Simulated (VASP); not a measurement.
Write the native input for VASP 6.6.1 that does the following.

```
Task                   : single point
Functional             : revPBE
Dispersion             : D4
Potentials or basis    : VASP PAW PBE potentials, release 64 (Cd, S)
Cutoff                 : 520 eV
k mesh                 : 7 × 7 × 5
Occupations            : fermi-dirac, width 0.05 eV
Spin                   : no spin polarisation
Dipole correction      : no
Further INCAR settings : ALGO = Normal; EDIFF = 1e-06; NBANDS = 16
```

The structure of CdS lies in POSCAR:

```
CdS
1.0
    3.7104744110      0.0000000000      0.0000000000
   -1.8552372055      3.2133651000      0.0000000000
    0.0000000000      0.0000000000      3.4249914704
Cd S
1 1
Direct
    0.0000000000      0.0000000000      0.6887423897
    0.6666666667      0.3333333333      0.1882576103
```

The input as run:

INCAR

```
PREC = Accurate
ENCUT = 520
EDIFF = 1E-6
ISMEAR = -1
SIGMA = 0.05
LREAL = F
LASPH = T
NELM = 80
ALGO = Normal
ISIF = 2
LWAVE = F
LCHARG = T
GGA = RE
IVDW = 13
LELF = T
LVHAR = T
NBANDS = 16
```

KPOINTS

```
Automatic mesh
0
Gamma
  7 7 5
```

Potentials or basis: VASP PAW PBE potentials, release 64 (Cd, S).

Run with:

```bash
$ cat potpaw_PBE.64/Cd/POTCAR potpaw_PBE.64/S/POTCAR > POTCAR
$ mpirun -np 1 vasp_std > vasp.out
```

Results of the run:

```
Pressure                   : 0.4 GPa
Dispersion energy per atom : -0.691 eV
```

Caveat: the k points lie up to 0.37 Å⁻¹ apart; the PAW data sets were made with another functional, which shifts forces and pressure a little; pairwise dispersion overbinds metals, which lowers pressure and volume.

It took 42 s on 1 thread of AMD EPYC 7R13, with other jobs on the host, peak memory 0.13 GiB.
